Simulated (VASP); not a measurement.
Crystal: BeS2.

```
Be S
1.0
     3.44370    0.00000    0.00000
     0.00000    3.44370    0.00000
     0.00000    0.00000    4.47068
Be S
1 2
Direct
  0.00000 0.00000 0.50000
  0.50000 0.00000 0.50000
  0.00000 0.50000 0.50000
```

The cell was generated, and may not be a known phase.

| Property | Result |
| --- | --- |
| Program | VASP 6.6.1 |
| Task | relaxation of cell and atoms |
| Functional | PBE |
| Potentials or basis | VASP PAW PBE potentials, release 64 (Be, S) |
| Cutoff | 600 eV |
| k mesh | 6 × 6 × 5 |
| Occupations | gaussian, width 0.2 eV |
| Spin | no spin polarisation |

At the start: pressure 51.8 GPa; volume 17.67 Å³/atom.

**Question.** How do energy, volume and symmetry change on relaxing?

**Answer.** Over 5 steps the energy falls by 1268.4 meV/atom and the volume is 24.98 Å³/atom (+41.3 %); space group P4/mmm (No. 123, to 0.1 Å) before and after.

Step by step:
| step | energy change (eV) | largest force (eV/Å) | pressure (GPa) | volume (Å³) |
| --- | --- | --- | --- | --- |
| 1 | 0.0000 | 0.0000 | 51.84 | 53.02 |
| 2 | -1.8725 | 0.0000 | -9.32 | 105.98 |
| 3 | -3.7997 | 0.0000 | -0.92 | 76.13 |
| 4 | -3.8041 | 0.0000 | -0.39 | 75.47 |
| 5 | -3.8053 | 0.0000 | 0.06 | 74.93 |

Final structure:
```cif
data_structure
_symmetry_space_group_name_H-M 'P 1'
_symmetry_Int_Tables_number 1
_cell_length_a 4.0937
_cell_length_b 4.0937
_cell_length_c 4.4712
_cell_angle_alpha 90.000
_cell_angle_beta 90.000
_cell_angle_gamma 90.000
_cell_volume 74.93
loop_
_atom_site_label
_atom_site_type_symbol
_atom_site_fract_x
_atom_site_fract_y
_atom_site_fract_z
_atom_site_occupancy
Be1 Be 0.00000 0.00000 0.50000 1
S1 S 0.50000 0.00000 0.50000 1
S2 S 0.00000 0.50000 0.50000 1
```

Caveat: the volume moved by over 15 % at a fixed basis, so the end points are rough; this functional lacks dispersion, which binds layers or chains, so the pressure and a relaxed spacing across them are unreliable.

Timing: the PBE cell relaxation behind this (3 atoms in its input) needed 59 s (wall time) on one MPI rank of Intel Xeon (Emerald Rapids). Launch command: `mpirun -np 1 vasp_std > vasp.out`. The host was shared with other jobs, which can slow a run.
